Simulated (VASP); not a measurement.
# SrPb2N2 (P-3m1) in VASP: single point with PBEsol

Aim: the single point of SrPb2N2 with PBEsol.

Program: VASP 6.6.1. These are calculated values, not measurements. Logs are shortened: lines on timing, memory, paths and dates and some standing lists are left out, and cuts for length are marked.

### 1 The cell of the first run

It takes space group P-3m1 (No. 164, trigonal). Conventional cell: a = 3.582 Å, b = 3.582 Å, c = 9.485 Å, α = 90.00°, β = 90.00°, γ = 120.00°. Sr (site symmetry -3m) has 6 N at 2.64 Å and 6 Pb at 3.57 Å and 6 Sr at 3.58 Å within 3.6 Å. Pb (site symmetry 3m) has 3 N at 2.43 Å within 3.2 Å. N (site symmetry 3m) has 3 Pb at 2.43 Å and 3 Sr at 2.64 Å within 3.2 Å.

### 2 Single point, PBEsol

Input file INCAR:

```
SYSTEM = SrPb2N2
PREC = Accurate
ENCUT = 600
EDIFF = 1E-6
ISMEAR = 0
SIGMA = 0.01
LREAL = .False.
LASPH = .True.
NELM = 120
ALGO = Normal
ISIF = 2
LWAVE = .False.
LCHARG = .False.
GGA = PS
NBANDS = 32
GGA_COMPAT = .False.
```

Input file KPOINTS:

```
regular mesh
0
Gamma
  4 4 2
  0 0 0
```

Input file POSCAR:

```
SrPb2N2
1.0
    3.5824280000      0.0000000000      0.0000000000
   -1.7912140000      3.1024736552      0.0000000000
    0.0000000000      0.0000000000      9.4849630000
Sr Pb N
1 2 2
Direct
    0.0000000000      0.0000000000      0.5000000000
    0.6666666667      0.3333333333      0.1938650000
    0.3333333333      0.6666666667      0.8061350000
    0.6666666667      0.3333333333      0.6723290000
    0.3333333333      0.6666666667      0.3276710000
```

Potentials or basis: VASP PAW PBE potentials, release 64 (Sr_sv, Pb_d, N).

Started as:

```bash
$ cat potpaw_PBE.64/Sr_sv/POTCAR potpaw_PBE.64/Pb_d/POTCAR potpaw_PBE.64/N/POTCAR > POTCAR
$ mpirun -np 1 vasp_std > vasp.out
```

OUTCAR:

```text
SYSTEM = SrPb2N2
   PREC = Accurate
   ENCUT = 600
   EDIFF = 1E-6
   ISMEAR = 0
   LREAL = .False.
   LASPH = .True.
   NELM = 120
   ISIF = 2
   GGA = PS

 ion  position               nearest neighbor table
   1  0.000  0.000  0.500-   4 2.64   5 2.64   5 2.64   4 2.64   4 2.64   5 2.64   2 3.57   3 3.57
                             3 3.57   2 3.57   3 3.57   2 3.57
   2  0.667  0.333  0.194-   5 2.43   5 2.43   5 2.43   1 3.57   1 3.57   1 3.57
   3  0.333  0.667  0.806-   4 2.43   4 2.43   4 2.43   1 3.57   1 3.57   1 3.57
   4  0.667  0.333  0.672-   3 2.43   3 2.43   3 2.43   1 2.64   1 2.64   1 2.64
   5  0.333  0.667  0.328-   2 2.43   2 2.43   2 2.43   1 2.64   1 2.64   1 2.64

  LATTYP: Found a hexagonal cell.
 ALAT       =     3.5824280000
 C/A-ratio  =     2.6476353468

  Lattice vectors:

 A1 = (   3.5824280000,   0.0000000000,   0.0000000000)
 A2 = (  -1.7912140000,   3.1024736552,   0.0000000000)
 A3 = (   0.0000000000,   0.0000000000,   9.4849630000)

Analysis of symmetry for initial positions (statically):
=====================================================================
 Subroutine PRICEL returns:
 Original cell was already a primitive cell.

 Routine SETGRP: Setting up the symmetry group for a
 hexagonal supercell.

 Subroutine GETGRP returns: Found 12 space group operations
 (whereof 12 operations were pure point group operations)
 out of a pool of 24 trial point group operations.

The static configuration has the point symmetry D_3d.

Analysis of symmetry for dynamics (positions and initial velocities):
=====================================================================
 Subroutine PRICEL returns:
 Original cell was already a primitive cell.

 Routine SETGRP: Setting up the symmetry group for a
 hexagonal supercell.

 Subroutine GETGRP returns: Found 12 space group operations
 (whereof 12 operations were pure point group operations)
 out of a pool of 24 trial point group operations.

The dynamic configuration has the point symmetry D_3d.

 Subroutine INISYM returns: Found 12 space group operations
 (whereof 12 operations are pure point group operations),
 and found     1 'primitive' translations

----------------------------------------------------------------------------------------

                                     Primitive cell

  volume of cell :     105.4196

  direct lattice vectors                    reciprocal lattice vectors
     3.582428000  0.000000000  0.000000000     0.279140293  0.161161723  0.000000000
    -1.791214000  3.102473655  0.000000000     0.000000000  0.322323446  0.000000000
     0.000000000  0.000000000  9.484963000     0.000000000  0.000000000  0.105430037

  length of vectors
     3.582428000  3.582428000  9.484963000     0.322323446  0.322323446  0.105430037

  position of ions in fractional coordinates (direct lattice)
     0.000000000  0.000000000  0.500000000
     0.666666667  0.333333333  0.193865000
     0.333333333  0.666666667  0.806135000
     0.666666667  0.333333333  0.672329000
     0.333333333  0.666666667  0.327671000

  ion indices of the primitive-cell ions
   primitive index   ion index
                 1           1
                 2           2
                 3           3
                 4           4
                 5           5

----------------------------------------------------------------------------------------

 KPOINTS: regular mesh

Automatic generation of k-mesh.
 Grid dimensions read from file:
 generate k-points for:    4    4    2

 Generating k-lattice:

  Cartesian coordinates                     Fractional coordinates (reciprocal lattice)
     0.069785073  0.040290431  0.000000000     0.250000000  0.000000000  0.000000000
     0.000000000  0.080580862  0.000000000     0.000000000  0.250000000  0.000000000
     0.000000000  0.000000000  0.052715018     0.000000000  0.000000000  0.500000000

  Length of vectors
     0.080580862  0.080580862  0.052715018

  Shift w.r.t. Gamma in fractional coordinates (k-lattice)
     0.000000000  0.000000000  0.000000000

 Subroutine IBZKPT returns following result:
 ===========================================

 Found      8 irreducible k-points:

 Following reciprocal coordinates:
            Coordinates               Weight
  0.000000  0.000000  0.000000      1.000000
  0.250000 -0.000000  0.000000      6.000000
  0.500000 -0.000000  0.000000      3.000000
  0.250000  0.250000  0.000000      6.000000
  0.000000  0.000000  0.500000      1.000000
  0.250000 -0.000000  0.500000      6.000000
  0.500000 -0.000000  0.500000      3.000000
  0.250000  0.250000  0.500000      6.000000
   k-points           NKPTS =      8   k-points in BZ     NKDIM =      8   number of bands    NBANDS=     32
   number of dos      NEDOS =    301   number of ions     NIONS =      5
   total plane-waves  NPLWV =  72000
   dimension x,y,z NGX =    30 NGY =   30 NGZ =   80
   dimension x,y,z NGXF=    60 NGYF=   60 NGZF=  160
   ions per type =               1   2   2
   NGX,Y,Z   is equivalent  to a cutoff of  13.92, 13.92, 14.02 a.u.
   NGXF,Y,Z  is equivalent  to a cutoff of  27.84, 27.84, 28.04 a.u.
 SYSTEM =  SrPb2N2
   PREC   = accura    normal or accurate (medium, high low for compatibility)
   ISTART =      0    job   : 0-new  1-cont  2-samecut
   ICHARG =      2    charge: 1-file 2-atom 10-const
   ISPIN  =      1    spin polarized calculation?
   LNONCOLLINEAR =      F non collinear calculations
   LSORBIT =      F    spin-orbit coupling
   LASPH  =      T    aspherical Exc in radial PAW
   ENCUT  =  600.0 eV  44.10 Ry    6.64 a.u.   7.15  7.15 18.94*2*pi/ulx,y,z
   NELM   =    120;   NELMIN=  2; NELMDL= -5     # of ELM steps
   EDIFF  = 0.1E-05   stopping-criterion for ELM
   LREAL  =      F    real-space projection
   EDIFFG = 0.1E-04   stopping-criterion for IOM
   NSW    =      0    number of steps for IOM
   IBRION =     -1    ionic relax: 0-MD 1-quasi-New 2-CG
   NFREE  =      0    steps in history (QN), initial steepest desc. (CG)
   ISIF   =      2    stress and relaxation
   ISYM   =      2    0-nonsym 1-usesym 2-fastsym
   POTIM  = 0.5000    time-step for ionic-motion
   TEBEG  =    0.0;   TEEND  =   0.0 temperature during run
   PSTRESS=    0.0 pullay stress
   NELECT =      48.0000    total number of electrons
   NUPDOWN=      -1.0000    fix difference up-down
   EMIN   =  10.00;   EMAX   =-10.00  energy-range for DOS
   EFERMI =   0.00;   METHOD = LEGACY
   ISMEAR =     0;   SIGMA  =   0.01  broadening in eV -4-tet -1-fermi 0-gaus
   EFERMI_NEDOS =   21; number of points for ismear=-14 and -15
   IALGO  =     38    algorithm
   IMIX   =      4    mixing-type and parameters
     AMIX     =   0.40;   BMIX     =  1.00
     AMIX_MAG =   1.60;   BMIX_MAG =  1.00
  volume/ion in A,a.u.               =      21.08       142.28
  Fermi-wavevector in a.u.,A,eV,Ry     =   1.259452  2.380019 21.581813  1.586218
  Thomas-Fermi vector in A             =   2.393011
   LORBIT       =      0    0 simple, 1 ext, 2 COOP (PROOUT), +10 PAW based schemes
   GGA     = PS    functional components
   LHFCALC =     F    Hartree Fock is set to
   AEXX    =    0.0000 exact exchange contribution
   IVDW    =     0    specifies the selected vdW correction
   LEPSILON=     F    determine dielectric tensor
   LRPA    =     F    only Hartree local field effects (RPA)
 non-spin polarized calculation
 Gauss-broadening in eV      SIGMA  =   0.01
  energy-cutoff  :      600.00
  volume of cell :      105.42
 maximum number of plane-waves:      3544
 NGX is ok and might be reduce to    30

 number of electron      48.0000002 magnetization

 Free energy of the ion-electron system (eV)
  ---------------------------------------------------
  ext. energy  EPLUGINS =         0.00000000
  ---------------------------------------------------
  free energy    TOTEN  =       -27.89596102 eV

  energy without entropy =      -27.89596102  energy(sigma->0) =      -27.89596102

 E-fermi :   5.1534     XC(G=0): -10.1895

 val. band max:        5.0834676520   @ k =   0.0000   0.0000   0.0000
 cond. band min:       5.3623182565   @ k =   0.0000   0.0000   0.0000
 fundamental gap:      0.2788506046
 Fermi energy:         5.1534255498

 k-point     1 :       0.0000    0.0000    0.0000
  band No.  band energies     occupation
      1     -28.7569      2.00000
      2     -11.5818      2.00000
      3     -11.3216      2.00000
      4     -11.3148      2.00000
      5     -11.3143      2.00000
      6     -11.3143      2.00000
[... 24 lines left out ...]
     31      11.2116      0.00000
     32      11.9619      0.00000

 k-point     2 :       0.2500   -0.0000    0.0000
  band No.  band energies     occupation
      1     -28.7053      2.00000
      2     -11.5998      2.00000
      3     -11.4858      2.00000
      4     -11.3620      2.00000
      5     -11.2684      2.00000
      6     -11.2650      2.00000
[... 24 lines left out ...]
     31      10.7547      0.00000
     32      11.3565      0.00000

 k-point     3 :       0.5000   -0.0000    0.0000
  band No.  band energies     occupation
      1     -28.6528      2.00000
      2     -11.8894      2.00000
      3     -11.5848      2.00000
      4     -11.4181      2.00000
      5     -11.3618      2.00000
      6     -11.3274      2.00000
[... 24 lines left out ...]
     31      11.1039      0.00000
     32      12.0538      0.00000

 k-point     4 :       0.2500    0.2500    0.0000
  band No.  band energies     occupation
      1     -28.6529      2.00000
      2     -11.7177      2.00000
      3     -11.6071      2.00000
      4     -11.3418      2.00000
      5     -11.3072      2.00000
      6     -11.2603      2.00000
[... 24 lines left out ...]
     31      10.2120      0.00000
     32      11.6146      0.00000

 k-point     5 :       0.0000    0.0000    0.5000
  band No.  band energies     occupation
      1     -28.7569      2.00000
      2     -11.5848      2.00000
      3     -11.3214      2.00000
      4     -11.3146      2.00000
      5     -11.3122      2.00000
      6     -11.3122      2.00000
[... 24 lines left out ...]
     31      11.3375      0.00000
     32      11.7279      0.00000

 k-point     6 :       0.2500   -0.0000    0.5000
  band No.  band energies     occupation
      1     -28.7053      2.00000
      2     -11.6013      2.00000
      3     -11.4817      2.00000
      4     -11.3589      2.00000
      5     -11.2746      2.00000
      6     -11.2525      2.00000
[... 24 lines left out ...]
     31      10.7803      0.00000
     32      11.4261      0.00000

 k-point     7 :       0.5000   -0.0000    0.5000
  band No.  band energies     occupation
      1     -28.6528      2.00000
      2     -11.8943      2.00000
      3     -11.5774      2.00000
      4     -11.4253      2.00000
      5     -11.3556      2.00000
      6     -11.3106      2.00000
[... 24 lines left out ...]
     31      11.4290      0.00000
     32      11.6807      0.00000

 k-point     8 :       0.2500    0.2500    0.5000
  band No.  band energies     occupation
      1     -28.6529      2.00000
      2     -11.7197      2.00000
      3     -11.6084      2.00000
      4     -11.3459      2.00000
      5     -11.3035      2.00000
      6     -11.2530      2.00000
[... 24 lines left out ...]
     31      10.3539      0.00000
     32      10.8569      0.00000

------------------------ aborting loop because EDIFF is reached ----------------------------------------

  FORCE on cell =-STRESS in cart. coord.  units (eV):
  Direction    XX          YY          ZZ          XY          YZ          ZX
  --------------------------------------------------------------------------------------
  -------------------------------------------------------------------------------------
  Total       -1.1844507     -1.1844507     -1.3598567      0.0000000      0.0000000      0.0000000
  in kB      -18.0014024    -18.0014024    -20.6672421      0.0000000      0.0000000      0.0000000
  external PRESSURE =     -18.8900156 kB  Pullay stress =       0.0000000 kB

 VOLUME and BASIS-vectors are now :
 -----------------------------------------------------------------------------
  energy-cutoff  :      600.00
  volume of cell :      105.42
      direct lattice vectors                 reciprocal lattice vectors
     3.582428000  0.000000000  0.000000000     0.279140293  0.161161723  0.000000000
    -1.791214000  3.102473655  0.000000000     0.000000000  0.322323446  0.000000000
     0.000000000  0.000000000  9.484963000     0.000000000  0.000000000  0.105430037

 POSITION                                       TOTAL-FORCE (eV/Angst)
 -----------------------------------------------------------------------------------
      0.00000      0.00000      4.74248         0.000000      0.000000      0.000000
      1.79121      1.03416      1.83880        -0.000000      0.000000      0.051328
     -0.00000      2.06832      7.64616        -0.000000      0.000000     -0.051328
      1.79121      1.03416      6.37702        -0.000000     -0.000000     -0.127409
     -0.00000      2.06832      3.10795         0.000000      0.000000      0.127409
 -----------------------------------------------------------------------------------
    total drift:                                0.000000      0.000000     -0.000000

  FREE ENERGIE OF THE ION-ELECTRON SYSTEM (eV)
  ---------------------------------------------------
  free  energy   TOTEN  =       -27.8959610224 eV

  energy  without entropy=      -27.8959610224  energy(sigma->0) =      -27.89596102
```

It took 98 s on 1 thread of Intel Xeon 8481C, shared host; peak memory 0.26 GiB.

Results:

```
Free energy            : -27.8960 eV
Pressure               : -1.9 GPa
Largest force          : 0.127 eV/Å
Band gap on the k mesh : 0.28 eV
```

Forces in eV/Å, atoms in the order of the input:
```
Sr   0.000  0.000  0.000
Pb   0.000  0.000  0.051
Pb   0.000  0.000 -0.051
N    0.000  0.000 -0.127
N    0.000  0.000  0.127
```

Caveat: the k points lie up to 0.51 Å⁻¹ apart; the PAW data sets were made with another functional, which shifts forces and pressure a little; spin-orbit coupling is left out, which moves the levels of the heavy elements.
